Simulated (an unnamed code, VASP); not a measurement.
## Two plane-wave programs on GaCuC4N4

```xyz
10
Lattice="5.7514 0.0000 0.0000 0.0000 5.7514 0.0000 0.0000 0.0000 5.7514" Properties=species:S:1:pos:R:3 pbc="T T T"
Ga    2.8757    2.8757    2.8757
Cu    0.0000    0.0000    0.0000
C     1.1107    1.1107    1.1107
C     1.1107    4.6407    4.6407
C     4.6407    1.1107    4.6407
C     4.6407    4.6407    1.1107
N     1.7880    1.7880    1.7880
N     1.7880    3.9634    3.9634
N     3.9634    1.7880    3.9634
N     3.9634    3.9634    1.7880
```

Alike in both runs: functional PBE; k mesh 4 × 4 × 4; occupations gaussian, width 0.02 eV; no spin polarisation.

The unnamed code relaxed the structure, and its values are those at the end. VASP's run is a single point on that final structure, the one shown.

|  | VASP | unnamed code |
| --- | --- | --- |
| version | VASP 6.6.1 | unnamed code |
| potentials or method | VASP PAW PBE potentials, release 64 (Ga_d, Cu_sv_GW, C, N) | scalar-relativistic, plane waves, PAW |
| plane-wave cutoff (eV) | 820 | 420 |
| valence electrons in the cell | 68 | 68 |

```csv
,VASP,unnamed code,unnamed code less VASP
gap on the k mesh at the Fermi level (eV),4.02,4.02,+0.004
least direct gap on the mesh (eV),4.11,4.11,+0.004
pressure (GPa),0.2,0.0,-0.21
rms of the force components (eV/Å),0.187,0.000,-0.1871
```

One of these differences is far larger than is usual between the two programs; its cause wasn't traced. With one functional, cell and mesh, what is left measures potentials, basis and numerics.

Noted on VASP's run: the standard files for N, O and F lose accuracy on very short bonds.

Run times:

- unnamed code: 11 s of wall time on 1 thread of an AMD EPYC 9R45 (Zen 5), started by `dft run input.yaml --threads 1 --pin off --max-ram 2560MiB --backend cpu --events-out ev --progress --plain --runs-dir out`.

Each time is that of a single run on a host shared with other jobs, which can slow it. The unnamed code's time covers its whole relaxation, of 4 steps. The unnamed code was a development build.
